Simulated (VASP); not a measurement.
# GaP (Imm2) in VASP: a series of runs

GaP is run at these levels: PBE; tasks: single point.

All numbers are computed with VASP 6.6.1; they aren't measurements. Logs are shortened: lines on timing, memory, paths and dates and some standing lists are left out, and cuts for length are marked.

### Step 1. The cell of the first run

It takes space group Imm2 (No. 44, orthorhombic). The conventional cell has a = 3.820 Å, b = 3.966 Å, c = 5.505 Å, α = 90.00°, β = 90.00°, γ = 90.00°. Ga (site symmetry mm2) has 4 P at 2.35 to 2.41 Å within 3.1 Å. P (site symmetry mm2) has 4 Ga at 2.35 to 2.41 Å within 3.1 Å.

### Step 2. Single point, PBE (strain +0.0375 x Voigt [0, 0, 0, 1, 0, 0])

File INCAR:

```
PREC = Accurate
ENCUT = 500
EDIFF = 1E-6
ISMEAR = 0
SIGMA = 0.05
LREAL = F
LASPH = T
NELM = 120
ALGO = Normal
ISIF = 2
LWAVE = F
LCHARG = F
GGA = PE
NBANDS = 16
GGA_COMPAT = F
```

File KPOINTS:

```
Automatic mesh
0
Gamma
  8 8 8
```

File POSCAR:

```
GaP
1.0
    0.0000000000      2.8041468762      2.8041468762
    2.7525368110      0.0516100652      2.7525368110
    2.7525368110      2.7525368110      0.0516100652
Ga P
1 1
Direct
    0.0000000000      0.0000000000      0.0000000000
    0.7500000000      0.7500000000      0.7500000000
```

Potentials or basis: VASP PAW PBE potentials, release 64 (Ga_d, P).

On the command line:

```bash
> cat potpaw_PBE.64/Ga_d/POTCAR potpaw_PBE.64/P/POTCAR > POTCAR
> mpirun -np 1 vasp_std > vasp.out
```

OUTCAR:

```text
PREC = Accurate
   ENCUT = 500
   EDIFF = 1E-6
   ISMEAR = 0
   LREAL = F
   LASPH = T
   NELM = 120
   ISIF = 2
   GGA = PE

 ion  position               nearest neighbor table
   1  0.000  0.000  0.000-   2 2.35   2 2.35   2 2.41   2 2.41
   2  0.750  0.750  0.750-   1 2.35   1 2.35   1 2.41   1 2.41

  LATTYP: Found a body centered orthorhombic cell.
 ALAT       =     3.8196872349
 B/A-ratio  =     1.0382165605
 C/A-ratio  =     1.4412367515

  Lattice vectors:

 A1 = (  -2.7525368110,   2.7525368110,   0.0516100652)
 A2 = (  -2.7525368110,  -2.7525368110,  -0.0516100652)
 A3 = (   2.7525368110,   0.0516100652,   2.7525368110)

Analysis of symmetry for initial positions (statically):
=====================================================================
 Subroutine PRICEL returns:
 Original cell was already a primitive cell.

 Routine SETGRP: Setting up the symmetry group for a
 body centered orthorhombic supercell.

 Subroutine GETGRP returns: Found  4 space group operations
 (whereof  4 operations were pure point group operations)
 out of a pool of  8 trial point group operations.

The static configuration has the point symmetry C_2v.

Analysis of symmetry for dynamics (positions and initial velocities):
=====================================================================
 Subroutine PRICEL returns:
 Original cell was already a primitive cell.

 Routine SETGRP: Setting up the symmetry group for a
 body centered orthorhombic supercell.

 Subroutine GETGRP returns: Found  4 space group operations
 (whereof  4 operations were pure point group operations)
 out of a pool of  8 trial point group operations.

The dynamic configuration has the point symmetry C_2v.

 Subroutine INISYM returns: Found  4 space group operations
 (whereof  4 operations are pure point group operations),
 and found     1 'primitive' translations

----------------------------------------------------------------------------------------

                                     Primitive cell

  volume of cell :      41.6943

  direct lattice vectors                    reciprocal lattice vectors
     0.000000000  2.804146876  2.804146876    -0.181650613  0.178307351  0.178307351
     2.752536811  0.051610065  2.752536811     0.181650613 -0.185121644  0.185121644
     2.752536811  2.752536811  0.051610065     0.181650613  0.185121644 -0.185121644

  length of vectors
     3.965662543  3.893017004  3.893017004     0.310779613  0.318648696  0.318648696

  position of ions in fractional coordinates (direct lattice)
[... 75 lines left out ...]
   LSORBIT =      F    spin-orbit coupling
   LASPH  =      T    aspherical Exc in radial PAW
   ENCUT  =  500.0 eV  36.75 Ry    6.06 a.u.   7.23  7.10  7.10*2*pi/ulx,y,z
   NELM   =    120;   NELMIN=  2; NELMDL= -5     # of ELM steps
   EDIFF  = 0.1E-05   stopping-criterion for ELM
   LREAL  =      F    real-space projection
   EDIFFG = 0.1E-04   stopping-criterion for IOM
   NSW    =      0    number of steps for IOM
   IBRION =     -1    ionic relax: 0-MD 1-quasi-New 2-CG
   NFREE  =      0    steps in history (QN), initial steepest desc. (CG)
   ISIF   =      2    stress and relaxation
   ISYM   =      2    0-nonsym 1-usesym 2-fastsym
   POTIM  = 0.5000    time-step for ionic-motion
   TEBEG  =    0.0;   TEEND  =   0.0 temperature during run
   PSTRESS=    0.0 pullay stress
   NELECT =      18.0000    total number of electrons
   NUPDOWN=      -1.0000    fix difference up-down
   EMIN   =  10.00;   EMAX   =-10.00  energy-range for DOS
   EFERMI =   0.00;   METHOD = LEGACY
   ISMEAR =     0;   SIGMA  =   0.05  broadening in eV -4-tet -1-fermi 0-gaus
   EFERMI_NEDOS =   21; number of points for ismear=-14 and -15
   IALGO  =     38    algorithm
   IMIX   =      4    mixing-type and parameters
     AMIX     =   0.40;   BMIX     =  1.00
     AMIX_MAG =   1.60;   BMIX_MAG =  1.00
  volume/ion in A,a.u.               =      20.85       140.68
  Fermi-wavevector in a.u.,A,eV,Ry     =   1.237296  2.338149 20.829161  1.530900
  Thomas-Fermi vector in A             =   2.371869
   LORBIT       =      0    0 simple, 1 ext, 2 COOP (PROOUT), +10 PAW based schemes
   GGA     = PE    functional components
   LHFCALC =     F    Hartree Fock is set to
   AEXX    =    0.0000 exact exchange contribution
   IVDW    =     0    specifies the selected vdW correction
   LEPSILON=     F    determine dielectric tensor
   LRPA    =     F    only Hartree local field effects (RPA)
 non-spin polarized calculation
 Gauss-broadening in eV      SIGMA  =   0.05
  energy-cutoff  :      500.00
  volume of cell :       41.69
 maximum number of plane-waves:      1073
 NGX is ok and might be reduce to    30
   NGX = 15   NGY = 15   NGZ = 15

 number of electron      18.0000003 magnetization

 Free energy of the ion-electron system (eV)
  ---------------------------------------------------
  ext. energy  EPLUGINS =         0.00000000
  ---------------------------------------------------
  free energy    TOTEN  =        -9.11031083 eV

  energy without entropy =       -9.11031083  energy(sigma->0) =       -9.11031083

 E-fermi :   4.6162     XC(G=0):  -9.6990

 val. band max:        4.4140663230   @ k =   0.0000   0.0000   0.0000
 cond. band min:       5.7855224886   @ k =   0.0000   0.5000  -0.0000
 fundamental gap:      1.3714561657
 Fermi energy:         4.6162465221

 k-point     1 :       0.0000    0.0000    0.0000
  band No.  band energies     occupation
      1     -10.1558      2.00000
      2     -10.1528      2.00000
      3     -10.1477      2.00000
      4     -10.0608      2.00000
      5     -10.0602      2.00000
      6      -7.9205      2.00000
[... 433 lines left out ...]
      3     -10.1122      2.00000
      4     -10.0779      2.00000
      5     -10.0469      2.00000
      6      -6.2823      2.00000
[... 8 lines left out ...]
     15      15.7694      0.00000
     16      17.1752      0.00000

 [... further k-points ...]
[... 5 lines left out ...]
  --------------------------------------------------------------------------------------
  -------------------------------------------------------------------------------------
  Total        0.0275388      0.0468855      0.0468855      0.0000000     -0.8066166      0.0000000
  in kB        1.0582289      1.8016591      1.8016591      0.0000000    -30.9956710      0.0000000
  external PRESSURE =       1.5538491 kB  Pullay stress =       0.0000000 kB

 VOLUME and BASIS-vectors are now :
 -----------------------------------------------------------------------------
  energy-cutoff  :      500.00
  volume of cell :       41.69
      direct lattice vectors                 reciprocal lattice vectors
     0.000000000  2.804146876  2.804146876    -0.181650613  0.178307351  0.178307351
     2.752536811  0.051610065  2.752536811     0.181650613 -0.185121644  0.185121644
     2.752536811  2.752536811  0.051610065     0.181650613  0.185121644 -0.185121644

 POSITION                                       TOTAL-FORCE (eV/Angst)
 -----------------------------------------------------------------------------------
      0.00000      0.00000      0.00000        -0.248679     -0.000000     -0.000000
      4.12881      4.20622      4.20622         0.248679      0.000000      0.000000
 -----------------------------------------------------------------------------------
    total drift:                               -0.000143      0.000001      0.000001

  FREE ENERGIE OF THE ION-ELECTRON SYSTEM (eV)
  ---------------------------------------------------
  free  energy   TOTEN  =        -9.1103108264 eV

  energy  without entropy=       -9.1103108264  energy(sigma->0) =       -9.11031083
```

Wall time 87 s (1 thread of Intel Xeon 8259CL, shared host); peak memory 0.2 GiB.

Results:

```
Free energy            : -9.1103 eV
Pressure               : 0.2 GPa
Largest force          : 0.249 eV/Å
Band gap on the k mesh : 1.37 eV, indirect (least direct gap 1.49 eV)
```

Forces in eV/Å, atoms in the order of the input:
```
Ga  -0.249  0.000  0.000
P    0.249  0.000  0.000
```

Stress tensor (GPa, compression positive):
```
 0.11  0.00  0.00
 0.00  0.18 -3.10
 0.00 -3.10  0.18
```

Levels at points of the mesh, in eV from the valence-band top:
| k point | band 5 | band 6 | band 7 | band 8 | band 9 | band 10 | band 11 | band 12 | band 13 | band 14 |
| --- | --- | --- | --- | --- | --- | --- | --- | --- | --- | --- |
| (0.00, 0.00, 0.00) | -14.47 | -12.33 | -0.11 | -0.07 | 0.00 | 1.48 | 3.58 | 3.89 | 4.10 | 8.64 |
| (0.50, 0.00, 0.00) | -14.47 | -10.46 | -6.50 | -1.05 | -1.05 | 1.67 | 4.60 | 4.89 | 8.22 | 10.53 |
| (0.00, 0.50, 0.00) | -14.47 | -10.26 | -6.55 | -1.22 | -1.20 | 1.37 | 4.46 | 4.75 | 8.11 | 10.65 |
| (0.50, 0.50, 0.00) | -14.45 | -9.50 | -6.68 | -2.64 | -2.64 | 1.66 | 1.79 | 10.11 | 10.26 | 11.05 |
| (0.00, 0.50, 0.50) | -14.45 | -9.51 | -6.67 | -2.81 | -2.45 | 1.49 | 1.97 | 10.28 | 10.37 | 10.86 |

Caveat: the cell differs from its parent crystal (strain +0.0375 x Voigt [0, 0, 0, 1, 0, 0]). A k mesh can miss the band edges.

### Step 3. Single point, PBE (strain +0.0225 x Voigt [0, 0, 0, 1, 0, 0])

File INCAR:

```
ALGO = Normal ; EDIFF = 1E-6
ENCUT = 500 ; GGA = PE
GGA_COMPAT = False ; ISIF = 2
ISMEAR = 0 ; LASPH = True
LCHARG = False ; LREAL = False
LWAVE = False ; NBANDS = 16
NELM = 120 ; PREC = Accurate
SIGMA = 0.05
```

File KPOINTS:

```
k-points
0
Gamma
  8 8 8
```

File POSCAR:

```
GaP
1.0
    0.0000000000      2.7835028501      2.7835028501
    2.7525368110      0.0309660391      2.7525368110
    2.7525368110      2.7525368110      0.0309660391
Ga P
1 1
Direct
    0.0000000000      0.0000000000      0.0000000000
    0.7500000000      0.7500000000      0.7500000000
```

Potentials or basis: VASP PAW PBE potentials, release 64 (Ga_d, P).

On the command line:

```bash
> cat potpaw_PBE.64/Ga_d/POTCAR potpaw_PBE.64/P/POTCAR > POTCAR
> mpirun -np 1 vasp_std > vasp.out
```

It took 83 s on 1 thread of Intel Xeon 8259CL, shared host; peak memory 0.2 GiB.

Results (log left out):

```yaml
Free_energy: -9.1200 eV
Pressure: 0.0 GPa
Largest_force: 0.149 eV/Å
Band_gap_on_the_k_mesh: 1.46 eV, indirect (least direct gap 1.53 eV)
```

Forces on the atoms (eV/Å):
```
Ga  -0.149  0.000  0.000
P    0.149  0.000  0.000
```

Stress tensor (GPa, compression positive):
```
 0.02  0.00  0.00
 0.00  0.05 -1.86
 0.00 -1.86  0.05
```

Levels at points of the mesh, in eV from the valence-band top:
```
           k point  band 6  band 7  band 8  band 9  band 10  band 11  band 12  band 13
(0.00, 0.00, 0.00)  -12.31   -0.07   -0.04    0.00     1.53     3.71     3.88     4.02
(0.50, 0.00, 0.00)  -10.40   -6.48   -1.06   -1.06     1.64     4.65     4.82     8.22
(0.00, 0.50, 0.00)  -10.28   -6.51   -1.16   -1.15     1.46     4.57     4.74     8.16
(0.50, 0.50, 0.00)   -9.48   -6.65   -2.61   -2.61     1.68     1.81    10.25    10.32
(0.00, 0.50, 0.50)   -9.48   -6.65   -2.72   -2.50     1.60     1.90    10.31    10.37
```

Caveat: the cell differs from its parent crystal (strain +0.0225 x Voigt [0, 0, 0, 1, 0, 0]). A k mesh can miss the band edges.
